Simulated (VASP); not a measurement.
# TiH2 (CdI2 type) (P-3m1) in VASP: notebook

Runs on TiH2 (CdI2 type). Level: PBE. Tasks: single point, relaxation of cell and atoms.

All numbers are computed with VASP 6.6.1; they aren't measurements. Logs are shortened: lines on timing, memory, paths and dates and some standing lists are left out, and cuts for length are marked.

## 1. The cell of the first run

It takes space group P-3m1 (No. 164, trigonal). Conventional cell: a = 2.822 Å, b = 2.822 Å, c = 4.949 Å, α = 90.00°, β = 90.00°, γ = 120.00°. Within 2.6 Å of Ti (site symmetry -3m) lie 6 H at 1.92 Å. Within 2.7 Å of H (site symmetry 3m) lie 3 Ti at 1.92 Å and 3 H at 2.61 Å.

## 2. Single point, PBE

INCAR

```
SYSTEM = TiH2
PREC = Accurate ; ENCUT = 520
EDIFF = 1E-7 ; ISMEAR = -1
SIGMA = 0.03 ; LREAL = .False.
LASPH = .True. ; NELM = 100
ALGO = Normal ; ISIF = 2
LWAVE = .False. ; LCHARG = .False.
GGA = PE ; NBANDS = 14
```

KPOINTS

```
regular mesh
0
Gamma
  16 16 9
  0 0 0
```

POSCAR

```
TiH2
1.0
    2.8224459823      0.0000000000      0.0000000000
   -1.4112229912      2.4443099215      0.0000000000
    0.0000000000      0.0000000000      4.9486588951
Ti H
1 2
Direct
    0.0000000000      0.0000000000      0.0000000000
    0.3333333333      0.6666666667      0.2065694903
    0.6666666667      0.3333333333      0.7934305097
```

Potentials or basis: VASP PAW PBE potentials, release 64 (Ti_sv, H).

Launch:

```sh
$ cat potpaw_PBE.64/Ti_sv/POTCAR potpaw_PBE.64/H/POTCAR > POTCAR
$ mpirun -np 1 vasp_std > vasp.out
```

OUTCAR:

```text
SYSTEM = TiH2
   PREC = Accurate
   ENCUT = 520
   EDIFF = 1E-7
   ISMEAR = -1
   LREAL = .False.
   LASPH = .True.
   NELM = 100
   ISIF = 2
   GGA = PE

 ion  position               nearest neighbor table
   1  0.000  0.000  0.000-
   2  0.333  0.667  0.207-
   3  0.667  0.333  0.793-

  LATTYP: Found a hexagonal cell.
 ALAT       =     2.8224459823
 C/A-ratio  =     1.7533228009

  Lattice vectors:

 A1 = (   2.8224459823,   0.0000000000,   0.0000000000)
 A2 = (  -1.4112229912,   2.4443099215,   0.0000000000)
 A3 = (   0.0000000000,   0.0000000000,   4.9486588951)

Analysis of symmetry for initial positions (statically):
=====================================================================
 Subroutine PRICEL returns:
 Original cell was already a primitive cell.

 Routine SETGRP: Setting up the symmetry group for a
 hexagonal supercell.

 Subroutine GETGRP returns: Found 12 space group operations
 (whereof 12 operations were pure point group operations)
 out of a pool of 24 trial point group operations.

The static configuration has the point symmetry D_3d.

Analysis of symmetry for dynamics (positions and initial velocities):
=====================================================================
 Subroutine PRICEL returns:
 Original cell was already a primitive cell.

 Routine SETGRP: Setting up the symmetry group for a
 hexagonal supercell.

 Subroutine GETGRP returns: Found 12 space group operations
 (whereof 12 operations were pure point group operations)
 out of a pool of 24 trial point group operations.

The dynamic configuration has the point symmetry D_3d.

 Subroutine INISYM returns: Found 12 space group operations
 (whereof 12 operations are pure point group operations),
 and found     1 'primitive' translations

----------------------------------------------------------------------------------------

                                     Primitive cell

  volume of cell :      34.1405

  direct lattice vectors                    reciprocal lattice vectors
     2.822445982  0.000000000  0.000000000     0.354302618  0.204556712  0.000000000
    -1.411222991  2.444309921  0.000000000     0.000000000  0.409113423  0.000000000
     0.000000000  0.000000000  4.948658895     0.000000000  0.000000000  0.202074950

  length of vectors
     2.822445982  2.822445982  4.948658895     0.409113423  0.409113423  0.202074950

  position of ions in fractional coordinates (direct lattice)
     0.000000000  0.000000000  0.000000000
     0.333333333  0.666666667  0.206569490
     0.666666667  0.333333333  0.793430510

  ion indices of the primitive-cell ions
   primitive index   ion index
                 1           1
                 2           2
                 3           3

----------------------------------------------------------------------------------------

 KPOINTS: regular mesh

Automatic generation of k-mesh.
 Grid dimensions read from file:
 generate k-points for:   16   16    9

 Generating k-lattice:

  Cartesian coordinates                     Fractional coordinates (reciprocal lattice)
     0.022143914  0.012784794  0.000000000     0.062500000  0.000000000  0.000000000
     0.000000000  0.025569589  0.000000000     0.000000000  0.062500000  0.000000000
     0.000000000  0.000000000  0.022452772     0.000000000  0.000000000  0.111111111

  Length of vectors
     0.025569589  0.025569589  0.022452772

  Shift w.r.t. Gamma in fractional coordinates (k-lattice)
     0.000000000  0.000000000  0.000000000

 Subroutine IBZKPT returns following result:
 ===========================================

 Found    234 irreducible k-points:

 Following reciprocal coordinates:
            Coordinates               Weight
  0.000000  0.000000  0.000000      1.000000
  0.062500  0.000000  0.000000      6.000000
  0.125000  0.000000  0.000000      6.000000
  0.187500  0.000000  0.000000      6.000000
  0.250000  0.000000  0.000000      6.000000
  0.312500  0.000000  0.000000      6.000000
[... 16 lines left out ...]
  0.187500  0.187500  0.000000      6.000000
  0.250000  0.187500  0.000000     12.000000
 [... further k-points ...]
   k-points           NKPTS =    234   k-points in BZ     NKDIM =    234   number of bands    NBANDS=     14
   number of dos      NEDOS =    301   number of ions     NIONS =      3
   total plane-waves  NPLWV =  23040
   dimension x,y,z NGX =    24 NGY =   24 NGZ =   40
   dimension x,y,z NGXF=    48 NGYF=   48 NGZF=   80
   ions per type =               1   2
   NGX,Y,Z   is equivalent  to a cutoff of  14.14, 14.14, 13.44 a.u.
   NGXF,Y,Z  is equivalent  to a cutoff of  28.27, 28.27, 26.88 a.u.
 SYSTEM =  TiH2
   PREC   = accura    normal or accurate (medium, high low for compatibility)
   ISTART =      0    job   : 0-new  1-cont  2-samecut
   ICHARG =      2    charge: 1-file 2-atom 10-const
   ISPIN  =      1    spin polarized calculation?
   LNONCOLLINEAR =      F non collinear calculations
   LSORBIT =      F    spin-orbit coupling
   LASPH  =      T    aspherical Exc in radial PAW
   ENCUT  =  520.0 eV  38.22 Ry    6.18 a.u.   5.25  5.25  9.20*2*pi/ulx,y,z
   NELM   =    100;   NELMIN=  2; NELMDL= -5     # of ELM steps
   EDIFF  = 0.1E-06   stopping-criterion for ELM
   LREAL  =      F    real-space projection
   EDIFFG = 0.1E-05   stopping-criterion for IOM
   NSW    =      0    number of steps for IOM
   IBRION =     -1    ionic relax: 0-MD 1-quasi-New 2-CG
   NFREE  =      0    steps in history (QN), initial steepest desc. (CG)
   ISIF   =      2    stress and relaxation
   ISYM   =      2    0-nonsym 1-usesym 2-fastsym
   POTIM  = 0.5000    time-step for ionic-motion
   TEBEG  =    0.0;   TEEND  =   0.0 temperature during run
   PSTRESS=    0.0 pullay stress
   NELECT =      14.0000    total number of electrons
   NUPDOWN=      -1.0000    fix difference up-down
   EMIN   =  10.00;   EMAX   =-10.00  energy-range for DOS
   EFERMI =   0.00;   METHOD = LEGACY
   ISMEAR =    -1;   SIGMA  =   0.03  broadening in eV -4-tet -1-fermi 0-gaus
   EFERMI_NEDOS =   21; number of points for ismear=-14 and -15
   IALGO  =     38    algorithm
   IMIX   =      4    mixing-type and parameters
     AMIX     =   0.40;   BMIX     =  1.00
     AMIX_MAG =   1.60;   BMIX_MAG =  1.00
  volume/ion in A,a.u.               =      11.38        76.80
  Fermi-wavevector in a.u.,A,eV,Ry     =   1.216264  2.298405 20.127059  1.479297
  Thomas-Fermi vector in A             =   2.351623
   LORBIT       =      0    0 simple, 1 ext, 2 COOP (PROOUT), +10 PAW based schemes
   GGA     = PE    functional components
   LHFCALC =     F    Hartree Fock is set to
   AEXX    =    0.0000 exact exchange contribution
   IVDW    =     0    specifies the selected vdW correction
   LEPSILON=     F    determine dielectric tensor
   LRPA    =     F    only Hartree local field effects (RPA)
 non-spin polarized calculation
  energy-cutoff  :      520.00
  volume of cell :       34.14
 maximum number of plane-waves:       934
 NGX is ok and might be reduce to    24
   NGX = 11   NGY = 11   NGZ = 19

 number of electron      14.0000000 magnetization

 Free energy of the ion-electron system (eV)
  ---------------------------------------------------
  ext. energy  EPLUGINS =         0.00000000
  ---------------------------------------------------
  free energy    TOTEN  =       -15.12561262 eV

  energy without entropy =      -15.12383217  energy(sigma->0) =      -15.12472240

 E-fermi :   3.1652     XC(G=0):  -8.8777

 val. band max:        3.1420145286   @ k =   0.1875   0.0000   0.3333
 cond. band min:       3.1755731207   @ k =   0.1875   0.0625   0.2222
 fundamental gap:      0.0335585920
 Fermi energy:         3.1652100811

 k-point     1 :       0.0000    0.0000    0.0000
  band No.  band energies     occupation
      1     -53.8835      2.00000
      2     -30.3761      2.00000
      3     -29.6443      2.00000
      4     -29.6443      2.00000
      5      -4.7084      2.00000
      6      -0.3609      2.00000
      7       1.9879      2.00000
      8       3.9213      0.00000
      9       3.9213      0.00000
     10       5.5243      0.00000
     11       5.5243      0.00000
     12       9.2601      0.00000
     13      14.5998      0.00000
     14      16.8114      0.00000

 k-point     2 :       0.0625    0.0000    0.0000
  band No.  band energies     occupation
      1     -53.8791      2.00000
      2     -30.3716      2.00000
      3     -29.6720      2.00000
      4     -29.6503      2.00000
      5      -4.6011      2.00000
      6      -0.4124      2.00000
      7       2.0652      2.00000
      8       3.8523      0.00000
      9       4.0071      0.00000
     10       5.4992      0.00000
     11       5.5737      0.00000
     12       9.3070      0.00000
     13      14.6544      0.00000
     14      16.4002      0.00000

 k-point     3 :       0.1250    0.0000    0.0000
  band No.  band energies     occupation
      1     -53.8665      2.00000
      2     -30.3585      2.00000
      3     -29.7503      2.00000
      4     -29.6673      2.00000
      5      -4.2884      2.00000
      6      -0.5533      2.00000
      7       2.2836      2.00000
      8       3.6558      0.00000
      9       4.2577      0.00000
     10       5.4291      0.00000
     11       5.7401      0.00000
     12       9.4478      0.00000
     13      14.6821      0.00000
     14      15.4298      0.00000
[... 324 lines left out ...]
 k-point    23 :       0.1875    0.1875    0.0000
  band No.  band energies     occupation
      1     -53.7974      2.00000
      2     -30.2872      2.00000
      3     -30.1123      2.00000
      4     -29.8128      2.00000
      5      -2.3125      2.00000
      6      -1.1536      2.00000
      7       2.7360      2.00000
      8       3.5321      0.00001
      9       4.5493      0.00000
     10       5.9736      0.00000
     11       7.3184      0.00000
     12      10.6179      0.00000
     13      12.1847      0.00000
     14      12.6950      0.00000

 k-point    24 :       0.2500    0.1875    0.0000
  band No.  band energies     occupation
      1     -53.7797      2.00000
      2     -30.2690      2.00000
      3     -30.1849      2.00000
      4     -29.8674      2.00000
      5      -1.7451      2.00000
      6      -1.1906      2.00000
      7       2.5734      2.00000
      8       3.9025      0.00000
      9       4.2355      0.00000
     10       6.4301      0.00000
     11       7.8493      0.00000
     12      11.0550      0.00000
     13      11.7232      0.00000
     14      11.9335      0.00000

 [... further k-points ...]
[... 5 lines left out ...]
  --------------------------------------------------------------------------------------
  -------------------------------------------------------------------------------------
  Total       -0.0294266     -0.0294266     -0.0105753      0.0000000      0.0000000      0.0000000
  in kB       -1.3809599     -1.3809599     -0.4962870      0.0000000      0.0000000      0.0000000
  external PRESSURE =      -1.0860689 kB  Pullay stress =       0.0000000 kB

 VOLUME and BASIS-vectors are now :
 -----------------------------------------------------------------------------
  energy-cutoff  :      520.00
  volume of cell :       34.14
      direct lattice vectors                 reciprocal lattice vectors
     2.822445982  0.000000000  0.000000000     0.354302618  0.204556712  0.000000000
    -1.411222991  2.444309921  0.000000000     0.000000000  0.409113423  0.000000000
     0.000000000  0.000000000  4.948658895     0.000000000  0.000000000  0.202074950

 POSITION                                       TOTAL-FORCE (eV/Angst)
 -----------------------------------------------------------------------------------
      0.00000      0.00000      0.00000        -0.000000      0.000000     -0.000000
     -0.00000      1.62954      1.02224         0.000000     -0.000000      0.006403
      1.41122      0.81477      3.92642        -0.000000      0.000000     -0.006403
 -----------------------------------------------------------------------------------
    total drift:                                0.000000      0.000000      0.000000

  FREE ENERGIE OF THE ION-ELECTRON SYSTEM (eV)
  ---------------------------------------------------
  free  energy   TOTEN  =       -15.1256126159 eV

  energy  without entropy=      -15.1238321747  energy(sigma->0) =      -15.12472240
```

Run time: 34 s. Hardware: 1 thread of Intel Xeon 6975P-C (Granite Rapids), shared host; peak memory 0.24 GiB.

What came out:

* Free energy: -15.1256 eV
* Pressure: -0.1 GPa
* Largest force: 0.006 eV/Å
* Band gap on the k mesh: zero (bands 7 and 8 overlap by 0.04 eV)

Forces in eV/Å, atoms in the order of the input:
```
Ti   0.000  0.000  0.000
H    0.000  0.000  0.006
H    0.000  0.000 -0.006
```

Levels at points of the mesh, in eV from the Fermi level:
```tsv
k point	band 3	band 4	band 5	band 6	band 7	band 8	band 9	band 10	band 11	band 12
(0.00, 0.00, 0.00)	-32.81	-32.81	-7.87	-3.53	-1.18	0.76	0.76	2.36	2.36	6.09
(0.50, 0.00, 0.00)	-33.42	-32.96	-5.23	-3.30	-1.52	1.01	1.71	3.67	5.55	5.86
```

(Part 1 of 2 ends here.)

The gap in the log of VASP goes by the Fermi energy; the results here count the filled bands.